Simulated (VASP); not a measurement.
# CuSn8O16 (a cell with a defect) in VASP: single point with PBE

Aim: the single point of CuSn8O16 (a cell with a defect) with PBE.

All numbers are computed with VASP 6.6.1; they aren't measurements. Logs are shortened: lines on timing, memory, paths and dates and some standing lists are left out, and cuts for length are marked.

## Step 1: The cell of the first run

The cell holds a defect, 25 atoms: a = 6.827 Å, b = 6.827 Å, c = 6.476 Å, α = 90.00°, β = 90.00°, γ = 90.00°.

## Step 2: Single point, PBE

Input file INCAR:

```
ALGO = Normal ; EDIFF = 1E-6
ENCUT = 520 ; GGA = PE
GGA_COMPAT = False ; ISIF = 2
ISMEAR = -1 ; LASPH = True
LCHARG = True ; LELF = True
LREAL = False ; LVHAR = True
LWAVE = False ; NBANDS = 128
NELECT = 218.0 ; NELM = 120
PREC = Accurate ; SIGMA = 0.01
```

Input file KPOINTS:

```
Automatic mesh
0
Gamma
  1 1 1
  0.25 0.25 0.25
```

Input file POSCAR:

```
CuSn8O16
1.0
    4.8274600300      4.8274600300      0.0000000000
   -4.8274600300      4.8274600300      0.0000000000
    0.0000000000      0.0000000000      6.4759066800
Sn O Cu
8 16 1
Direct
   -0.0149289688      0.5120056893      0.2512997917
    0.5138814168     -0.0130298334      0.2518140054
   -0.0123434476     -0.0153288685     -0.0111250831
    0.5120783983      0.5154756299     -0.0112260728
    0.0032413526      0.4988512562      0.7429077097
    0.4962946322      0.0009583715      0.7431069096
    0.0021236841      0.0061761257      0.4964426078
    0.4973696281      0.4938097851      0.4970076252
   -0.0056399224      0.8120557137      0.2490891360
    0.5220842812      0.3041388206      0.2445737838
   -0.0159302199      0.1959049882      0.2415127452
    0.5031911160      0.6878155343      0.2487324292
    0.3045876073     -0.0195041491     -0.0047301485
    0.8106804563      0.5126537526     -0.0079615106
    0.1926863183      0.5167496954     -0.0027325903
    0.6880330400     -0.0119019111     -0.0076864912
    0.0043787002      0.8044199177      0.7374667728
    0.4986275360      0.3071260022      0.7508211962
   -0.0002143985      0.1924247936      0.7504583127
    0.4948577482      0.6954972137      0.7374945681
    0.3082074198      0.0070119690      0.4906026533
    0.8031594205      0.5003187981      0.5016503728
    0.1913488655      0.4924668429      0.4897368286
    0.6967986227     -0.0017281345      0.5016137756
    0.2568450059      0.2501601241      0.1123959989
```

Potentials or basis: VASP PAW PBE potentials, release 64 (Sn_d, O, Cu).

The run is started by

```bash
$ cat potpaw_PBE.64/Sn_d/POTCAR potpaw_PBE.64/O/POTCAR potpaw_PBE.64/Cu/POTCAR > POTCAR
$ mpirun -np 1 vasp_std > vasp.out
```

OUTCAR:

```text
EDIFF = 1E-6
   ENCUT = 520
   GGA = PE
   ISIF = 2
   ISMEAR = -1
   LASPH = True
   LREAL = False
   NELECT = 218.0
   NELM = 120
   PREC = Accurate

 ion  position               nearest neighbor table
   1  0.985  0.512  0.251-  22 2.04   9 2.05  14 2.06  23 2.09  11 2.16  15 2.17  25 2.73   5 3.19
                             5 3.30   3 3.65   4 3.65   8 3.69   7 3.73
   2  0.514  0.987  0.252-  12 2.04  24 2.05  16 2.06  21 2.09  10 2.17  13 2.19  25 2.67   6 3.19
                             6 3.30   4 3.64   3 3.66   7 3.69   8 3.72
   3  0.988  0.985  0.989-  17 2.04  16 2.05   9 2.06  19 2.10  13 2.16  11 2.18  25 2.70   7 3.19
                             7 3.29   1 3.65   2 3.66   5 3.68   6 3.71
   4  0.512  0.515  0.989-  14 2.04  20 2.04  12 2.05  18 2.10  15 2.18  10 2.20  25 2.64   8 3.19
                             8 3.30   2 3.64   1 3.65   6 3.68   5 3.71
   5  0.003  0.499  0.743-  22 2.08  23 2.08  14 2.08  17 2.09  19 2.09  15 2.10   1 3.19   1 3.30
                             3 3.68   4 3.71   7 3.72   8 3.73
   6  0.496  0.001  0.743-  24 2.08  21 2.08  16 2.08  20 2.09  18 2.09  13 2.10   2 3.19   2 3.30
                             4 3.68   3 3.71   8 3.72   7 3.73
   7  0.002  0.006  0.496-  19 2.08   9 2.08  17 2.08  24 2.09  21 2.09  11 2.10   3 3.19   3 3.29
                             2 3.69   5 3.72   1 3.73   6 3.73
   8  0.497  0.494  0.497-  20 2.08  18 2.08  12 2.08  22 2.09  23 2.09  10 2.09   4 3.19   4 3.30
                             1 3.69   6 3.72   2 3.72   5 3.73
   9  0.994  0.812  0.249-   1 2.05   3 2.06   7 2.08
  10  0.522  0.304  0.245-  25 2.04   8 2.09   2 2.17   4 2.20
  11  0.984  0.196  0.242-  25 2.07   7 2.10   1 2.16   3 2.18
  12  0.503  0.688  0.249-   2 2.04   4 2.05   8 2.08
  13  0.305  0.980  0.995-  25 2.02   6 2.10   3 2.16   2 2.19
  14  0.811  0.513  0.992-   4 2.04   1 2.06   5 2.08
  15  0.193  0.517  0.997-  25 2.01   5 2.10   1 2.17   4 2.18
  16  0.688  0.988  0.992-   3 2.05   2 2.06   6 2.08
  17  0.004  0.804  0.737-   3 2.04   7 2.08   5 2.09
  18  0.499  0.307  0.751-   8 2.08   6 2.09   4 2.10
  19  1.000  0.192  0.750-   7 2.08   5 2.09   3 2.10
  20  0.495  0.695  0.737-   4 2.04   8 2.08   6 2.09
  21  0.308  0.007  0.491-   6 2.08   7 2.09   2 2.09
  22  0.803  0.500  0.502-   1 2.04   5 2.08   8 2.09
  23  0.191  0.492  0.490-   5 2.08   8 2.09   1 2.09
  24  0.697  0.998  0.502-   2 2.05   6 2.08   7 2.09
  25  0.257  0.250  0.112-  15 2.01  13 2.02  10 2.04  11 2.07   4 2.64   2 2.67   3 2.70   1 2.73

  LATTYP: Found a simple tetragonal cell.
 ALAT       =     6.8270594462
 C/A-ratio  =     0.9485645659

  Lattice vectors:

 A1 = (   4.8274600300,   4.8274600300,   0.0000000000)
 A2 = (  -4.8274600300,   4.8274600300,   0.0000000000)
 A3 = (   0.0000000000,   0.0000000000,   6.4759066800)

Analysis of symmetry for initial positions (statically):
[... 161 lines left out ...]
   NELECT =     218.0000    total number of electrons
   NUPDOWN=      -1.0000    fix difference up-down
   EMIN   =  10.00;   EMAX   =-10.00  energy-range for DOS
   EFERMI =   0.00;   METHOD = LEGACY
   ISMEAR =    -1;   SIGMA  =   0.01  broadening in eV -4-tet -1-fermi 0-gaus
   EFERMI_NEDOS =   21; number of points for ismear=-14 and -15
   IALGO  =     38    algorithm
   IMIX   =      4    mixing-type and parameters
     AMIX     =   0.40;   BMIX     =  1.00
     AMIX_MAG =   1.60;   BMIX_MAG =  1.00
  volume/ion in A,a.u.               =      12.07        81.48
  Fermi-wavevector in a.u.,A,eV,Ry     =   1.468828  2.775683 29.353976  2.157456
  Thomas-Fermi vector in A             =   2.584279
   LORBIT       =      0    0 simple, 1 ext, 2 COOP (PROOUT), +10 PAW based schemes
   GGA     = PE    functional components
   LHFCALC =     F    Hartree Fock is set to
   AEXX    =    0.0000 exact exchange contribution
   IVDW    =     0    specifies the selected vdW correction
   LEPSILON=     F    determine dielectric tensor
   LRPA    =     F    only Hartree local field effects (RPA)
 non-spin polarized calculation
  energy-cutoff  :      520.00
  volume of cell :      301.83
 maximum number of plane-waves:      8114
 NGX is ok and might be reduce to    50

 number of electron     217.9999973 magnetization

 Free energy of the ion-electron system (eV)
  ---------------------------------------------------
  ext. energy  EPLUGINS =         0.00000000
  ---------------------------------------------------
  free energy    TOTEN  =      -158.13780440 eV

  energy without entropy =     -158.13780440  energy(sigma->0) =     -158.13780440

 E-fermi :   7.8446     XC(G=0): -11.2185

 val. band max:        7.5569941966   @ k =  -0.2500  -0.2500   0.2500
 cond. band min:       8.4372202206   @ k =  -0.2500  -0.2500   0.2500
 fundamental gap:      0.8802260240
 Fermi energy:         7.8445684970

 k-point     1 :       0.2500    0.2500    0.2500
  band No.  band energies     occupation
      1     -14.9267      2.00000
      2     -14.8598      2.00000
      3     -14.8491      2.00000
      4     -14.8431      2.00000
      5     -14.8035      2.00000
      6     -14.7080      2.00000
[... 485 lines left out ...]
    120      12.9588      0.00000
    121      13.4298      0.00000
 [bands above 121 left out]

------------------------ aborting loop because EDIFF is reached ----------------------------------------

  FORCE on cell =-STRESS in cart. coord.  units (eV):
  Direction    XX          YY          ZZ          XY          YZ          ZX
  --------------------------------------------------------------------------------------
  -------------------------------------------------------------------------------------
  Total       -1.1033177     -1.0735953     -1.7460993      0.4159937      0.2169023      0.1534095
  in kB       -5.8565682     -5.6987978     -9.2685452      2.2081539      1.1513482      0.8143194
  external PRESSURE =      -6.9413038 kB  Pullay stress =       0.0000000 kB

 VOLUME and BASIS-vectors are now :
 -----------------------------------------------------------------------------
  energy-cutoff  :      520.00
  volume of cell :      301.83
      direct lattice vectors                 reciprocal lattice vectors
     4.827460030  4.827460030  0.000000000     0.103574136  0.103574136  0.000000000
    -4.827460030  4.827460030  0.000000000    -0.103574136  0.103574136  0.000000000
     0.000000000  0.000000000  6.475906680     0.000000000  0.000000000  0.154418532

 POSITION                                       TOTAL-FORCE (eV/Angst)
 -----------------------------------------------------------------------------------
      2.28370      7.22708      1.62739        -0.007244     -0.008005     -0.005002
     -2.28382      7.24530      1.63072         0.029706      0.027992      0.005722
      0.01441      9.52133      6.40386        -0.042362      0.023043      0.014764
     -0.01640      4.96048      6.40321         0.014824     -0.012568      0.016225
     -2.39254      2.42383      4.81100        -0.011127     -0.013429     -0.007631
      2.39122      2.40047      4.81229         0.013539      0.021695     -0.030619
[... 17 lines left out ...]
     -1.45535      8.18289      3.24840        -0.026266      0.012298      0.013975
      0.03227      2.44755      0.72787        -0.064054     -0.116361     -0.058320
 -----------------------------------------------------------------------------------
    total drift:                               -0.001399     -0.000207     -0.000633

  FREE ENERGIE OF THE ION-ELECTRON SYSTEM (eV)
  ---------------------------------------------------
  free  energy   TOTEN  =      -158.1378043998 eV

  energy  without entropy=     -158.1378043998  energy(sigma->0) =     -158.13780440
```

stdout:

```text
POSCAR found type information on POSCAR SnO Cu
 POSCAR found :  3 types and      25 ions
 scaLAPACK will be used
 -----------------------------------------------------------------------------
|                                                                             |
|                                                                             |
|     You have a (more or less) 'large supercell' and for larger cells it     |
|     might be more efficient to use real-space projection operators.         |
|     Therefore, try LREAL= Auto in the INCAR file.                           |
|     Mind: For very accurate calculation, you might also keep the            |
|     reciprocal projection scheme (i.e. LREAL=.FALSE.).                      |
|                                                                             |
 -----------------------------------------------------------------------------

 LDA part: xc-table for (Slater+PW92), standard interpolation
 POSCAR, INCAR and KPOINTS ok, starting setup
 FFT: planning ... GRIDC
 FFT: planning ... GRID_SOFT
 FFT: planning ... GRID
 WAVECAR not read
 entering main loop
 the old and the new charge density differ
 old charge density:   219.00000 new  218.00000
    0.384E+01
```

It took 6.5 min on 1 thread of Intel Xeon (Emerald Rapids), shared host; peak memory 0.4 GiB.

Results:

| Quantity | Value |
| --- | --- |
| Free energy | -158.1378 eV |
| Largest force | 0.145 eV/Å |

Forces in eV/Å, atoms in the order of the input:
```
Sn  -0.007 -0.008 -0.005
Sn   0.030  0.028  0.006
Sn  -0.042  0.023  0.015
Sn   0.015 -0.013  0.016
Sn  -0.011 -0.013 -0.008
Sn   0.014  0.022 -0.031
Sn   0.015 -0.007 -0.007
Sn  -0.012  0.028 -0.004
O    0.022 -0.022 -0.018
O    0.032  0.022  0.013
O    0.006  0.014  0.011
O    0.021  0.000  0.009
O   -0.003 -0.010  0.060
O    0.027 -0.010 -0.024
O    0.000  0.073  0.017
O   -0.010  0.011  0.006
O    0.023 -0.039 -0.019
O    0.005 -0.015 -0.007
O   -0.013  0.053  0.023
O   -0.008  0.010 -0.004
O   -0.009 -0.024 -0.026
O   -0.019 -0.035  0.017
O    0.015  0.018  0.003
O   -0.026  0.012  0.014
Cu  -0.064 -0.116 -0.058
```

Levels at points of the mesh, in eV from the Fermi level:
```csv
k point,band 105,band 106,band 107,band 108,band 109,band 110,band 111,band 112,band 113,band 114
"(0.25, 0.25, 0.25)",-1.31,-1.18,-0.93,-0.91,-0.29,0.60,2.30,2.35,2.87,3.01
```

Caveat: the cell carries a net charge on a neutralising background, which shifts energy and pressure; the cell is charged against a uniform background, so pressure and absolute levels hang on convention; spin-orbit coupling is left out, which moves the levels of the heavy elements.
